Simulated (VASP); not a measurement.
**C (an interface model): single point with PBE+D3(BJ)**

The system is C (an interface model).

```
CELL_PARAMETERS angstrom
2.46496 0.00000 0.00000
-1.23248 2.13472 0.00000
0.00000 0.00000 19.65512
ATOMIC_POSITIONS crystal
C 0.00000 0.00000 0.02544
C 0.66667 0.33333 0.02544
C 0.00000 0.00000 0.19691
C 0.33333 0.66667 0.19691
C 0.00000 0.00000 0.36838
C 0.66667 0.33333 0.36838
C 0.00000 0.00000 0.53985
C 0.33333 0.66667 0.53985
C 0.83333 0.16667 0.61006
C 0.16673 0.83327 0.61006
C 0.33333 0.66667 0.78264
C 0.66673 0.33327 0.78264
C 0.83333 0.16667 0.95523
C 0.16673 0.83327 0.95523
```

```json
{
  "Program": "VASP 6.6.1",
  "Task": "single point",
  "Functional": "PBE",
  "Dispersion": "D3(BJ)",
  "Potentials or basis": "VASP PAW PBE potentials, release 64 (C)",
  "Cutoff": "520 eV",
  "k mesh": "15 × 15 × 2",
  "Occupations": "gaussian, width 0.1 eV",
  "Spin": "no spin polarisation",
  "Dipole correction": "no",
  "Further INCAR settings": "ALGO = Normal; EDIFF = 1e-06; NBANDS = 41"
}
```

```yaml
Pressure: 52.8 GPa
Largest_force: 9.455 eV/Å
Band_gap_on_the_k_mesh: zero (band 28 reaches 8.94 eV, above the bottom of band 29 at 6.70 eV)
Dispersion_energy_per_atom: -0.163 eV
```

Forces in eV/Å, atoms in the order of the input:
```
C    2.609 -1.506  5.860
C   -0.853  0.493  9.403
C   -0.008  0.004 -0.011
C    0.004 -0.002 -0.032
C    0.008 -0.004  0.011
C   -0.004  0.002  0.032
C   -2.608  1.506 -5.860
C    0.854 -0.493 -9.403
C   -0.841  0.486  9.390
C    2.592 -1.496  5.871
C    0.031 -0.018  0.018
C   -0.031  0.018 -0.018
C   -2.592  1.497 -5.871
C    0.840 -0.485 -9.391
```

Stress tensor (GPa, compression positive):
```
37.32 17.35  7.42
17.35 57.35 -4.29
 7.42 -4.29 63.78
```

Levels at points of the mesh, in eV from the Fermi level:
```csv
k point,band 26,band 27,band 28,band 29,band 30,band 31
"(0.00, 0.00, 0.00)",-3.85,-0.98,-0.67,1.83,2.10,2.17
"(0.00, 0.00, 0.50)",-3.85,-0.93,-0.73,1.87,2.00,2.19
```

Wall time 21 min on 1 thread of AMD EPYC 7R13, with other jobs on the host, peak memory 0.42 GiB.
